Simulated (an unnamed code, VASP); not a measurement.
## Two plane-wave programs on FeCo2

```
CELL_PARAMETERS angstrom
0.00000 2.57078 2.57078
2.57078 0.00000 2.57078
2.57078 2.57078 0.00000
ATOMIC_POSITIONS crystal
Fe 0.00000 0.00000 0.00000
Co 0.25000 0.25000 0.25000
Co 0.75000 0.75000 0.75000
```

Change from the starting cell: species swapped into the Al2Au type (Fm-3m, No. 225).

Alike in both runs: task relaxation of cell and atoms; functional PBE; k mesh 6 × 6 × 6; occupations gaussian, width 0.1 eV; collinear spin.

|  | VASP | unnamed code |
| --- | --- | --- |
| version | VASP 6.6.1 | unnamed code |
| potentials or method | VASP PAW PBE potentials, release 64 (Fe, Co) | scalar-relativistic, plane waves, PAW |
| plane-wave cutoff (eV) | 600 | 420 |
| valence electrons in the cell | 26 | 50 |

The unnamed code gave:

```
gap on the k mesh at the Fermi level, each at its own relaxed structure (eV)  : none
net moment per atom (μB)                                                      : 0.98
size of the moment on the site where the two differ most (μB)                 : 0.69
relaxed volume (Å³/atom)                                                      : 12.41
relaxed length of the cell vector where the two differ most in proportion (Å) : 3.748
```

Question: Which values does VASP return?

Answer: gap on the k mesh at the Fermi level, each at its own relaxed structure (eV): none; net moment per atom (μB): 1.95; size of the moment on the site where the two differ most (μB): 1.71; relaxed volume (Å³/atom): 13.20; relaxed length of the cell vector where the two differ most in proportion (Å): 3.826.

The net moments are unlike, so the other rows may belong to different states. Site moments also hang on the region over which each program counts them. A gap of «none» marks a metal or a gap that the smearing closes. VASP's potentials hold 26 valence electrons a cell and the unnamed code's 50, so a difference there can come from the potentials and not from the codes.

Noted on VASP's run: the volume moved by over 15 %.

How long it took:

|  | VASP | unnamed code |
| --- | --- | --- |
| wall time | not given | 12 s |
| run on | 1 core | 1 thread |
| processor | virtual AMD Turin | Intel Xeon Platinum 8581C (Emerald Rapids) |
| launch command | `mpirun -np 1 vasp_std > vasp.out` | `dft run input.yaml --threads 1 --pin off --max-ram 2560MiB --backend cpu --events-out ev --progress --plain --runs-dir out` |

Each time is that of a single run on a host shared with other jobs, which can slow it. The unnamed code's time covers its whole relaxation, of 7 steps. The unnamed code was a development build. These times show the scale of the cost.
